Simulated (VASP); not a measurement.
# MnO2 (P-3m1) in VASP: a series of runs, part 2 of 2

VASP 6.6.1.

**5. Single point, LDA+U, collinear spin, ferromagnetic start**

Contents of POSCAR:

```
MnO2
1.0
    2.8565781804      0.0000000000      0.0000000000
   -1.4282890902      2.4738692722      0.0000000000
    0.0000000000      0.0000000000      4.6013740589
Mn O
1 2
Direct
    0.0000000000      0.0000000000      0.5000000000
    0.6666666667      0.3333333333      0.2937074300
    0.3333333333      0.6666666667      0.7062925700
```

Contents of INCAR.step1:

```
SYSTEM = MnO2
PREC = Accurate
ENCUT = 520
EDIFF = 1E-7
ISMEAR = -1
SIGMA = 0.03
LREAL = .FALSE.
LASPH = .TRUE.
NELM = 150
ALGO = Normal
ISIF = 2
LWAVE = .FALSE.
LCHARG = .TRUE.
ISPIN = 2
MAGMOM = 4 0 0
LMAXMIX = 4
LDAU = .TRUE.
LDAUTYPE = 2
LDAUL = 2 -1
LDAUU = 3 0
LDAUJ = 0 0
LDAUPRINT = 1
GGA = CA
NBANDS = 24
```

Contents of KPOINTS.step1:

```
Automatic mesh
0
G
  11 11 6
  0 0 0
```

Contents of INCAR.step2:

```
SYSTEM = MnO2
PREC = Accurate
ENCUT = 520
EDIFF = 1E-7
ISMEAR = -5
SIGMA = 0.03
LREAL = .FALSE.
LASPH = .TRUE.
NELM = 150
ALGO = Normal
ISIF = 2
LWAVE = .FALSE.
LCHARG = .FALSE.
ISPIN = 2
MAGMOM = 4 0 0
LORBIT = 10
LMAXMIX = 4
LDAU = .TRUE.
LDAUTYPE = 2
LDAUL = 2 -1
LDAUU = 3 0
LDAUJ = 0 0
LDAUPRINT = 1
GGA = CA
NBANDS = 24
NEDOS = 1001
ICHARG = 11
```

Contents of KPOINTS.step2:

```
Automatic mesh
0
G
  17 17 9
  0 0 0
```

Potentials or basis: VASP PAW LDA potentials, release 64 (Mn_pv, O).

Launch:

```
> cat potpaw_LDA.64/Mn_pv/POTCAR potpaw_LDA.64/O/POTCAR > POTCAR
> cp INCAR.step1 INCAR
> cp KPOINTS.step1 KPOINTS
> mpirun -np 1 vasp_std > vasp.out
> cp INCAR.step2 INCAR
> cp KPOINTS.step2 KPOINTS
> mpirun -np 1 vasp_std > vasp.out
```

OUTCAR:

```text
SYSTEM = MnO2
   PREC = Accurate
   ENCUT = 520
   EDIFF = 1E-7
   ISMEAR = -5
   LREAL = .FALSE.
   LASPH = .TRUE.
   NELM = 150
   ISIF = 2
   ISPIN = 2
   LORBIT = 10
   GGA = CA
   ICHARG = 11

 ion  position               nearest neighbor table
   1  0.000  0.000  0.500-   2 1.90   3 1.90   2 1.90   3 1.90   2 1.90   3 1.90
   2  0.667  0.333  0.294-   1 1.90   1 1.90   1 1.90
   3  0.333  0.667  0.706-   1 1.90   1 1.90   1 1.90

  LATTYP: Found a hexagonal cell.
 ALAT       =     2.8565781804
 C/A-ratio  =     1.6107992739

  Lattice vectors:

 A1 = (   2.8565781804,   0.0000000000,   0.0000000000)
 A2 = (  -1.4282890902,   2.4738692722,   0.0000000000)
 A3 = (   0.0000000000,   0.0000000000,   4.6013740589)

Analysis of symmetry for initial positions (statically):
=====================================================================
 Subroutine PRICEL returns:
 Original cell was already a primitive cell.

[... 1532 lines left out ...]

 [... further k-points ...]

------------------------ aborting loop because EDIFF is reached ----------------------------------------

  FORCE on cell =-STRESS in cart. coord.  units (eV):
  Direction    XX          YY          ZZ          XY          YZ          ZX
  --------------------------------------------------------------------------------------
  -------------------------------------------------------------------------------------
  Total       -0.8975099     -0.8975099     -0.7739537      0.0000000      0.0000000      0.0000000
  in kB      -44.2221084    -44.2221084    -38.1342455      0.0000000      0.0000000      0.0000000
  external PRESSURE =     -42.1928208 kB  Pullay stress =       0.0000000 kB

 VOLUME and BASIS-vectors are now :
 -----------------------------------------------------------------------------
  energy-cutoff  :      520.00
  volume of cell :       32.52
      direct lattice vectors                 reciprocal lattice vectors
     2.856578180  0.000000000  0.000000000     0.350069187  0.202112539  0.000000000
    -1.428289090  2.473869272  0.000000000     0.000000000  0.404225078  0.000000000
     0.000000000  0.000000000  4.601374059     0.000000000  0.000000000  0.217326387

 POSITION                                       TOTAL-FORCE (eV/Angst)
 -----------------------------------------------------------------------------------
      0.00000      0.00000      2.30069         0.000000      0.000000      0.000000
      1.42829      0.82462      1.35146         0.000000     -0.000000      0.273446
     -0.00000      1.64925      3.24992        -0.000000      0.000000     -0.273446
 -----------------------------------------------------------------------------------
    total drift:                               -0.000000      0.000000      0.000000

  FREE ENERGIE OF THE ION-ELECTRON SYSTEM (eV)
  ---------------------------------------------------
  free  energy   TOTEN  =       -24.0061145751 eV

  energy  without entropy=      -24.0061145751  energy(sigma->0) =      -24.00611458

 total charge

# of ion       s       p       d       tot
------------------------------------------
    1        0.364   6.482   4.913  11.758
    2        1.570   3.402   0.000   4.973
    3        1.570   3.402   0.000   4.973
--------------------------------------------------
tot          3.505  13.286   4.913  21.704

 magnetization (x)

# of ion       s       p       d       tot
------------------------------------------
    1        0.029   0.036   2.952   3.017
    2        0.003  -0.037   0.000  -0.035
    3        0.003  -0.037   0.000  -0.035
--------------------------------------------------
tot          0.034  -0.039   2.952   2.948
```

Run time: 9.1 min. Hardware: 1 thread of Oxide Virtual Turin-like, shared host; peak memory 0.35 GiB.

What came out:

* Net moment: 3.00 μB per cell
* Site moments: Mn +3.02; O -0.04 μB
* Valence electrons inside the program's atomic spheres: Mn 11.76; O 4.97

Eigenvalues of the final occupation matrices:
```tsv
site	spin	trace	eigenvalues
site 1 d	1	3.95	0.54 0.54 0.96 0.96 0.96
site 1 d	2	1.00	0.10 0.11 0.11 0.34 0.34
```

Caveat: a cell with one magnetic atom can't hold antiferromagnetic order, which such compounds often take. The state reached can hang on the start; a lower one may exist.

**6. Overview**

| U | LDAUTYPE | hund's J | k mesh for the DOS | occupations for the DOS | gap on the mesh (eV) | pressure (GPa) | moment (μB) | largest force (eV/Å) |
| --- | --- | --- | --- | --- | --- | --- | --- | --- |
| Mn d U = 7.0 eV | - | - | - | - | 1.40 | 2.7 | 3.00 | 0.10 |
| Mn d U = 5.4 eV, J = 0.9 eV | 1 | 0.9 | - | - | 2.11 | -3.5 | 3.00 | 0.23 |
| Mn d U = 3.0 eV | - | - | 17 × 17 × 9 | tetrahedron | - | - | 3.00 | - |

Alike in all rows: task single point; level LDA+U; potentials or basis VASP PAW LDA potentials, release 64 (Mn_pv, O); spin collinear, ferromagnetic start; cell as given; k mesh 11 × 11 × 6; cutoff (eV) 520; smearing fermi-dirac 0.03 eV.

Caveats: a cell with one magnetic atom can't hold antiferromagnetic order, which such compounds often take; the cell stands under tension (at least some runs).

Absolute energies hang on the potentials; compare differences alone.
